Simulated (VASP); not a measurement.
# Ga3BSb2 (R-3m) in VASP: single point with PBE

Aim: the single point of Ga3BSb2 with PBE.

Everything below comes from runs of VASP 6.6.1. Logs are shortened: lines on timing, memory, paths and dates and some standing lists are left out, and cuts for length are marked.

## Step 1: The cell of the first run

Symmetry: R-3m, No. 166, trigonal system. The conventional cell has a = 4.152 Å, b = 4.152 Å, c = 24.715 Å, α = 90.00°, β = 90.00°, γ = 120.00°. Within 3.3 Å of Ga (site symmetry 3m) lie 3 B at 2.51 Å and 3 Ga at 2.81 Å and 3 Sb at 3.01 Å. Within 3.8 Å of Ga (site symmetry -3m) lie 6 Sb at 2.86 Å. B (site symmetry -3m) has 6 Ga at 2.51 Å and 2 Sb at 2.56 Å within 3.3 Å. Sb (site symmetry 3m) has 1 B at 2.56 Å and 6 Ga at 2.86 to 3.01 Å within 3.4 Å.

## Step 2: Single point, PBE

INCAR reads:

```
ALGO = Normal
EDIFF = 1E-6
ENCUT = 500
GGA = PE
GGA_COMPAT = F
ISIF = 2
ISMEAR = 0
LASPH = T
LCHARG = F
LREAL = F
LWAVE = F
NBANDS = 35
NELM = 120
PREC = Accurate
SIGMA = 0.2
```

KPOINTS reads:

```
k-points
0
Gamma
  4 4 4
```

POSCAR reads:

```
Ga3BSb2
1.0
    2.0759106602      1.1985275785      8.2383373521
   -2.0759106602      1.1985275785      8.2383373521
    0.0000000000     -2.3970551569      8.2383373521
Ga B Sb
3 1 2
Direct
    0.6963451448      0.6963451448      0.6963451448
    0.3036548552      0.3036548552      0.3036548552
    0.5000000000      0.5000000000      0.5000000000
    0.0000000000      0.0000000000      0.0000000000
    0.8965776269      0.8965776269      0.8965776269
    0.1034223731      0.1034223731      0.1034223731
```

Potentials or basis: VASP PAW PBE potentials, release 64 (Ga_d, B, Sb).

Started as:

```console
$ cat potpaw_PBE.64/Ga_d/POTCAR potpaw_PBE.64/B/POTCAR potpaw_PBE.64/Sb/POTCAR > POTCAR
$ mpirun -np 1 vasp_std > vasp.out
```

OUTCAR:

```text
EDIFF = 1E-6
   ENCUT = 500
   GGA = PE
   ISIF = 2
   ISMEAR = 0
   LASPH = T
   LREAL = F
   NELM = 120
   PREC = Accurate

 ion  position               nearest neighbor table
   1  0.696  0.696  0.696-   4 2.51   4 2.51   4 2.51   2 2.81   2 2.81   2 2.81   6 3.01   6 3.01
                             6 3.01
   2  0.304  0.304  0.304-   4 2.51   4 2.51   4 2.51   1 2.81   1 2.81   1 2.81   5 3.01   5 3.01
                             5 3.01
   3  0.500  0.500  0.500-   6 2.86   5 2.86   6 2.86   6 2.86   5 2.86   5 2.86
   4  0.000  0.000  0.000-   1 2.51   2 2.51   1 2.51   1 2.51   2 2.51   2 2.51   6 2.56   5 2.56

   5  0.897  0.897  0.897-   4 2.56   3 2.86   3 2.86   3 2.86   2 3.01   2 3.01   2 3.01
   6  0.103  0.103  0.103-   4 2.56   3 2.86   3 2.86   3 2.86   1 3.01   1 3.01   1 3.01

  LATTYP: Found a trigonal (rhomboedric) cell.
 ALAT       =     8.5799811044
 COS(alpha) =     0.8829221736

  Lattice vectors:

 A1 = (   2.0759106602,   1.1985275785,   8.2383373521)
 A2 = (  -2.0759106602,   1.1985275785,   8.2383373521)
 A3 = (   0.0000000000,  -2.3970551569,   8.2383373521)

Analysis of symmetry for initial positions (statically):
=====================================================================
 Subroutine PRICEL returns:
 Original cell was already a primitive cell.

 Routine SETGRP: Setting up the symmetry group for a
 trigonal (rhombohedral) supercell.

 Subroutine GETGRP returns: Found 12 space group operations
 (whereof 12 operations were pure point group operations)
 out of a pool of 12 trial point group operations.

The static configuration has the point symmetry D_3d.

Analysis of symmetry for dynamics (positions and initial velocities):
=====================================================================
 Subroutine PRICEL returns:
 Original cell was already a primitive cell.

 Routine SETGRP: Setting up the symmetry group for a
 trigonal (rhombohedral) supercell.

 Subroutine GETGRP returns: Found 12 space group operations
 (whereof 12 operations were pure point group operations)
 out of a pool of 12 trial point group operations.

The dynamic configuration has the point symmetry D_3d.

 Subroutine INISYM returns: Found 12 space group operations
 (whereof 12 operations are pure point group operations),
 and found     1 'primitive' translations

----------------------------------------------------------------------------------------

                                     Primitive cell

  volume of cell :     122.9837

  direct lattice vectors                    reciprocal lattice vectors
     2.075910660  1.198527579  8.238337352     0.240858149  0.139059517  0.040461239
    -2.075910660  1.198527579  8.238337352    -0.240858149  0.139059517  0.040461239
     0.000000000 -2.397055157  8.238337352     0.000000000 -0.278119035  0.040461239

  length of vectors
     8.579981104  8.579981104  8.579981104     0.281046810  0.281046810  0.281046810

  position of ions in fractional coordinates (direct lattice)
     0.696345145  0.696345145  0.696345145
     0.303654855  0.303654855  0.303654855
     0.500000000  0.500000000  0.500000000
     0.000000000  0.000000000  0.000000000
     0.896577627  0.896577627  0.896577627
     0.103422373  0.103422373  0.103422373

  ion indices of the primitive-cell ions
   primitive index   ion index
                 1           1
                 2           2
                 3           3
                 4           4
                 5           5
                 6           6

----------------------------------------------------------------------------------------

 KPOINTS: k-points

Automatic generation of k-mesh.
 Grid dimensions read from file:
 generate k-points for:    4    4    4

 Generating k-lattice:

  Cartesian coordinates                     Fractional coordinates (reciprocal lattice)
     0.060214537  0.034764879  0.010115310     0.250000000 -0.000000000  0.000000000
    -0.060214537  0.034764879  0.010115310    -0.000000000  0.250000000  0.000000000
     0.000000000 -0.069529759  0.010115310     0.000000000  0.000000000  0.250000000

  Length of vectors
     0.070261702  0.070261702  0.070261702

  Shift w.r.t. Gamma in fractional coordinates (k-lattice)
     0.000000000  0.000000000  0.000000000

 Subroutine IBZKPT returns following result:
 ===========================================

 Found     13 irreducible k-points:

 Following reciprocal coordinates:
            Coordinates               Weight
  0.000000  0.000000  0.000000      1.000000
  0.250000  0.000000 -0.000000      6.000000
  0.500000  0.000000 -0.000000      3.000000
  0.250000  0.250000 -0.000000      6.000000
  0.500000  0.250000  0.000000     12.000000
 -0.250000  0.250000  0.000000      6.000000
  0.500000  0.500000 -0.000000      3.000000
  0.250000  0.250000  0.250000      2.000000
  0.500000  0.250000  0.250000      6.000000
 -0.250000  0.250000  0.250000      6.000000
  0.500000  0.500000  0.250000      6.000000
 -0.250000  0.500000  0.250000      6.000000
  0.500000  0.500000  0.500000      1.000000
   k-points           NKPTS =     13   k-points in BZ     NKDIM =     13   number of bands    NBANDS=     35
   number of dos      NEDOS =    301   number of ions     NIONS =      6
   total plane-waves  NPLWV = 262144
   dimension x,y,z NGX =    64 NGY =   64 NGZ =   64
   dimension x,y,z NGXF=   128 NGYF=  128 NGZF=  128
   ions per type =               3   1   2
   NGX,Y,Z   is equivalent  to a cutoff of  12.40, 12.40, 12.40 a.u.
   NGXF,Y,Z  is equivalent  to a cutoff of  24.80, 24.80, 24.80 a.u.
 SYSTEM =  unknown system
   PREC   = accura    normal or accurate (medium, high low for compatibility)
   ISTART =      0    job   : 0-new  1-cont  2-samecut
   ICHARG =      2    charge: 1-file 2-atom 10-const
   ISPIN  =      1    spin polarized calculation?
   LNONCOLLINEAR =      F non collinear calculations
   LSORBIT =      F    spin-orbit coupling
   LASPH  =      T    aspherical Exc in radial PAW
   ENCUT  =  500.0 eV  36.75 Ry    6.06 a.u.  15.64 15.64 15.64*2*pi/ulx,y,z
   NELM   =    120;   NELMIN=  2; NELMDL= -5     # of ELM steps
   EDIFF  = 0.1E-05   stopping-criterion for ELM
   LREAL  =      F    real-space projection
   EDIFFG = 0.1E-04   stopping-criterion for IOM
   NSW    =      0    number of steps for IOM
   IBRION =     -1    ionic relax: 0-MD 1-quasi-New 2-CG
   NFREE  =      0    steps in history (QN), initial steepest desc. (CG)
   ISIF   =      2    stress and relaxation
   ISYM   =      2    0-nonsym 1-usesym 2-fastsym
   POTIM  = 0.5000    time-step for ionic-motion
   TEBEG  =    0.0;   TEEND  =   0.0 temperature during run
   PSTRESS=    0.0 pullay stress
   NELECT =      52.0000    total number of electrons
   NUPDOWN=      -1.0000    fix difference up-down
   EMIN   =  10.00;   EMAX   =-10.00  energy-range for DOS
   EFERMI =   0.00;   METHOD = LEGACY
   ISMEAR =     0;   SIGMA  =   0.20  broadening in eV -4-tet -1-fermi 0-gaus
   EFERMI_NEDOS =   21; number of points for ismear=-14 and -15
   IALGO  =     38    algorithm
   IMIX   =      4    mixing-type and parameters
     AMIX     =   0.40;   BMIX     =  1.00
     AMIX_MAG =   1.60;   BMIX_MAG =  1.00
  volume/ion in A,a.u.               =      20.50       138.32
  Fermi-wavevector in a.u.,A,eV,Ry     =   1.228740  2.321983 20.542114  1.509803
  Thomas-Fermi vector in A             =   2.363654
   LORBIT       =      0    0 simple, 1 ext, 2 COOP (PROOUT), +10 PAW based schemes
   GGA     = PE    functional components
   LHFCALC =     F    Hartree Fock is set to
   AEXX    =    0.0000 exact exchange contribution
   IVDW    =     0    specifies the selected vdW correction
   LEPSILON=     F    determine dielectric tensor
   LRPA    =     F    only Hartree local field effects (RPA)
 non-spin polarized calculation
 Gauss-broadening in eV      SIGMA  =   0.20
  energy-cutoff  :      500.00
  volume of cell :      122.98
 maximum number of plane-waves:      3142
 NGX is ok and might be reduce to    64

 number of electron      52.0000002 magnetization

 Free energy of the ion-electron system (eV)
  ---------------------------------------------------
  ext. energy  EPLUGINS =         0.00000000
  ---------------------------------------------------
  free energy    TOTEN  =       -21.58984710 eV

  energy without entropy =      -21.54077824  energy(sigma->0) =      -21.56531267

 E-fermi :   6.5745     XC(G=0): -10.4200

 val. band max:        6.5131645607   @ k =  -0.2500   0.2500   0.0000
 cond. band min:       6.6399229792   @ k =   0.2500   0.2500  -0.0000
 fundamental gap:      0.1267584184
 Fermi energy:         6.5744927701

 k-point     1 :       0.0000    0.0000    0.0000
  band No.  band energies     occupation
      1      -8.6124      2.00000
      2      -8.6124      2.00000
      3      -8.5603      2.00000
      4      -8.5603      2.00000
      5      -8.5349      2.00000
      6      -8.4378      2.00000
[... 27 lines left out ...]
     34      10.2316      0.00000
     35      11.1949      0.00000

 k-point     2 :       0.2500    0.0000   -0.0000
  band No.  band energies     occupation
      1      -8.6044      2.00000
      2      -8.5968      2.00000
      3      -8.5749      2.00000
      4      -8.5278      2.00000
      5      -8.5096      2.00000
      6      -8.4417      2.00000
[... 27 lines left out ...]
     34      11.4185      0.00000
     35      11.8622      0.00000

 k-point     3 :       0.5000    0.0000   -0.0000
  band No.  band energies     occupation
      1      -8.5964      2.00000
      2      -8.5872      2.00000
      3      -8.5403      2.00000
      4      -8.5165      2.00000
      5      -8.4679      2.00000
      6      -8.4592      2.00000
[... 27 lines left out ...]
     34      12.3522      0.00000
     35      13.5608      0.00000
[... 305 lines left out ...]
 k-point    12 :      -0.2500    0.5000    0.2500
  band No.  band energies     occupation
      1      -8.6094      2.00000
      2      -8.5589      2.00000
      3      -8.5531      2.00000
      4      -8.5124      2.00000
      5      -8.4889      2.00000
      6      -8.4541      2.00000
[... 27 lines left out ...]
     34      12.1767      0.00000
     35      12.2616      0.00000

 k-point    13 :       0.5000    0.5000    0.5000
  band No.  band energies     occupation
      1      -8.6122      2.00000
      2      -8.6122      2.00000
      3      -8.5604      2.00000
      4      -8.5604      2.00000
      5      -8.5350      2.00000
      6      -8.4377      2.00000
[... 27 lines left out ...]
     34      10.3535      0.00000
     35      10.3535      0.00000

------------------------ aborting loop because EDIFF is reached ----------------------------------------

  FORCE on cell =-STRESS in cart. coord.  units (eV):
  Direction    XX          YY          ZZ          XY          YZ          ZX
  --------------------------------------------------------------------------------------
  -------------------------------------------------------------------------------------
  Total       -0.0270045     -0.0270045      0.2461348      0.0000000      0.0000000      0.0000000
  in kB       -0.3518027     -0.3518027      3.2065360      0.0000000      0.0000000      0.0000000
  external PRESSURE =       0.8343102 kB  Pullay stress =       0.0000000 kB

 VOLUME and BASIS-vectors are now :
 -----------------------------------------------------------------------------
  energy-cutoff  :      500.00
  volume of cell :      122.98
      direct lattice vectors                 reciprocal lattice vectors
     2.075910660  1.198527579  8.238337352     0.240858149  0.139059517  0.040461239
    -2.075910660  1.198527579  8.238337352    -0.240858149  0.139059517  0.040461239
     0.000000000 -2.397055157  8.238337352     0.000000000 -0.278119035  0.040461239

 POSITION                                       TOTAL-FORCE (eV/Angst)
 -----------------------------------------------------------------------------------
      0.00000      0.00000     17.21018         0.000000      0.000000      0.008567
      0.00000      0.00000      7.50483         0.000000     -0.000000     -0.008567
      0.00000      0.00000     12.35751        -0.000000     -0.000000      0.000000
      0.00000      0.00000      0.00000         0.000000     -0.000000     -0.000000
      0.00000      0.00000     22.15893         0.000000     -0.000000     -0.036576
      0.00000      0.00000      2.55609         0.000000      0.000000      0.036576
 -----------------------------------------------------------------------------------
    total drift:                               -0.000000     -0.000000      0.000000

  FREE ENERGIE OF THE ION-ELECTRON SYSTEM (eV)
  ---------------------------------------------------
  free  energy   TOTEN  =       -21.5898470960 eV

  energy  without entropy=      -21.5407782368  energy(sigma->0) =      -21.56531267
```

Run time: 2.2 min. Hardware: 1 thread of Intel Xeon 8481C, shared host; peak memory 0.55 GiB.

What came out:

```yaml
Free_energy: -21.5898 eV
Pressure: 0.1 GPa
Largest_force: 0.037 eV/Å
Band_gap_on_the_k_mesh: zero (bands 26 and 27 overlap by 1.36 eV)
```

Forces in eV/Å, atoms in the order of the input:
```
Ga   0.000  0.000  0.009
Ga   0.000  0.000 -0.009
Ga   0.000  0.000  0.000
B    0.000  0.000  0.000
Sb   0.000  0.000 -0.037
Sb   0.000  0.000  0.037
```

Levels at points of the mesh, in eV from the Fermi level:
| k point | band 24 | band 25 | band 26 | band 27 | band 28 | band 29 |
| --- | --- | --- | --- | --- | --- | --- |
| (0.00, 0.00, 0.00) | -0.21 | -0.21 | 0.48 | 0.48 | 0.57 | 1.39 |
| (0.50, 0.00, 0.00) | -2.32 | -2.14 | -1.14 | -0.76 | 0.80 | 1.83 |
| (0.50, 0.50, 0.00) | -3.08 | -1.37 | -0.64 | -0.59 | 0.82 | 0.88 |
| (0.50, 0.50, 0.50) | -0.32 | -0.32 | 0.26 | 0.98 | 0.98 | 1.01 |

Caveat: the k points lie up to 0.44 Å⁻¹ apart, too coarse for converged energies and pressures of a metal; spin-orbit coupling is left out, which moves the levels of the heavy elements.

The gap in the log of VASP goes by the Fermi energy; the results here count the filled bands.